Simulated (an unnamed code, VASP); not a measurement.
Cd2SO in VASP and in the unnamed code

The input INCAR:

```
SYSTEM = Cd2SO
PREC     = Accurate       ! precision mode
ENCUT    = 700            ! plane-wave cutoff, eV
EDIFF    = 1E-6           ! SCF threshold, eV
ISMEAR   = -1             ! smearing method
SIGMA    = 0.02           ! smearing width, eV
LREAL    = .FALSE.        ! projectors in reciprocal space
LASPH    = .TRUE.         ! aspherical terms in the spheres
NELM     = 120            ! most SCF steps
ALGO     = Normal         ! electronic algorithm
ISIF     = 2              ! what is computed and relaxed
LWAVE    = .FALSE.        ! write WAVECAR
LCHARG   = .FALSE.        ! write CHGCAR
GGA      = PE             ! functional
NBANDS   = 34             ! bands
GGA_COMPAT= .FALSE.
```

The input KPOINTS:

```
Automatic mesh
0
G
  6 6 4
  0 0 0
```

File POSCAR:

```
Cd2SO
1.0
    4.0065137173      0.0000000000      0.0000000000
    0.0000000000      4.0065137173      0.0000000000
    0.0000000000      0.0000000000      5.5461424258
O Cd S
1 2 1
Direct
    0.0000000000      0.0000000000      0.0000000000
    0.0000000000      0.5000000000      0.7925351347
    0.5000000000      0.0000000000      0.2074648653
    0.5000000000      0.5000000000      0.5000000000
```

Input for the unnamed code:

```yaml
crystal:
  lattice:
    - [4.0065137173, 0.0, 0.0]
    - [0.0, 4.0065137173, 0.0]
    - [0.0, 0.0, 5.5461424258]
  atoms:
    - { symbol: O, position: [0.0, 0.0, 0.0] }
    - { symbol: Cd, position: [0.0, 0.5, 0.7925351347] }
    - { symbol: S, position: [0.5, 0.5, 0.5] }
    - { symbol: Cd, position: [0.5, 0.0, 0.2074648653] }
kpoints:
  mp_grid: { grid: [6, 6, 4] }
hamiltonian:
  xc: pbe
scf:
  occupations: { method: fermi_dirac, width: 0.02 }
  n_extra_bands: 5
output:
  forces: true
  stress: true
  eigenvalues: true
```

Alike in both runs: task single point; functional PBE; k mesh 6 × 6 × 4; occupations fermi-dirac, width 0.02 eV; no spin polarisation.

|  | VASP | unnamed code |
| --- | --- | --- |
| version | VASP 6.6.1 | unnamed code |
| potentials or method | VASP PAW PBE potentials, release 64 (O, Cd_sv_GW, S) | plane waves, PAW |
| plane-wave cutoff (eV) | 700 | 420 |
| valence electrons in the cell | 52 | 52 |

VASP gave:

```
pressure (GPa)                     : -3.6
rms of the force components (eV/Å) : 0.018
```

**Question.** Which values does the unnamed code return?

**Answer.** Pressure (GPa): -3.5; rms of the force components (eV/Å): 0.016.

The functional is the same, so the differences come from potentials, cutoffs and numerics.

How long it took:

- unnamed code: 3.8 s of wall time on 2 threads of an Arm Neoverse V1, started by `dft run input.yaml --threads 2 --pin off --max-ram 2764MiB --backend cpu --events-out ev --progress --plain --runs-dir out`.

Each time is that of a single run on a host shared with other jobs, which can slow it. A time includes anything else that the run computed. The unnamed code was a development build. These times show the scale of the cost.
